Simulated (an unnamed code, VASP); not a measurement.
One calculation of AlN, two programs

```
Al N
1.0
     2.20159   -2.20159    0.00000
     2.20159    0.00000   -2.20159
    12.47551    6.97177    6.97177
Al N
6 6
Direct
  0.67018 0.67018 0.39580
  0.14240 0.14240 0.22913
  0.19796 0.19796 0.56247
  0.25353 0.25353 0.89580
  0.72575 0.72575 0.72913
  0.61461 0.61461 0.06247
  0.30213 0.30213 0.43747
  0.77434 0.77434 0.27080
  0.82991 0.82991 0.60413
  0.88548 0.88548 0.93747
  0.35769 0.35769 0.77080
  0.24656 0.24656 0.10413
```

Alike in both runs: task single point; functional PBE; k mesh 8 × 8 × 2; occupations gaussian, width 0.05 eV; no spin polarisation.

|  | VASP | unnamed code |
| --- | --- | --- |
| version | VASP 6.6.1 | unnamed code |
| potentials or method | VASP PAW PBE potentials, release 64 (Al, N) | scalar-relativistic, plane waves, PAW |
| plane-wave cutoff (eV) | 520 | 420 |
| valence electrons in the cell | 48 | 48 |

```csv
,VASP,unnamed code,unnamed code less VASP
gap on the k mesh at the Fermi level (eV),3.07,3.08,+0.008
least direct gap on the mesh (eV),3.44,3.44,+0.007
pressure (GPa),-1.4,-1.1,+0.27
"traceless stress, the component that is largest in VASP (GPa)",-2.55,-2.53,+0.024
rms of the force components (eV/Å),0.291,0.292,+0.0006
```

Atom by atom the forces differ by 0.003 eV/Å (rms over components). With one functional, cell and mesh, what is left measures potentials, basis and numerics.

Run times:

|  | VASP | unnamed code |
| --- | --- | --- |
| wall time | not given | 6.7 s |
| run on | 1 core | 2 threads |
| processor | AMD EPYC 7R13 | Arm Neoverse V2 |
| launch command | `mpirun -np 1 vasp_std > vasp.out` | `dft run input.yaml --threads 2 --pin off --max-ram 5120MiB --backend cpu --events-out ev --progress --plain --runs-dir out` |

Each time is that of a single run on a shared host, so it is rough. A time includes anything else that the run computed. The unnamed code was a development build.
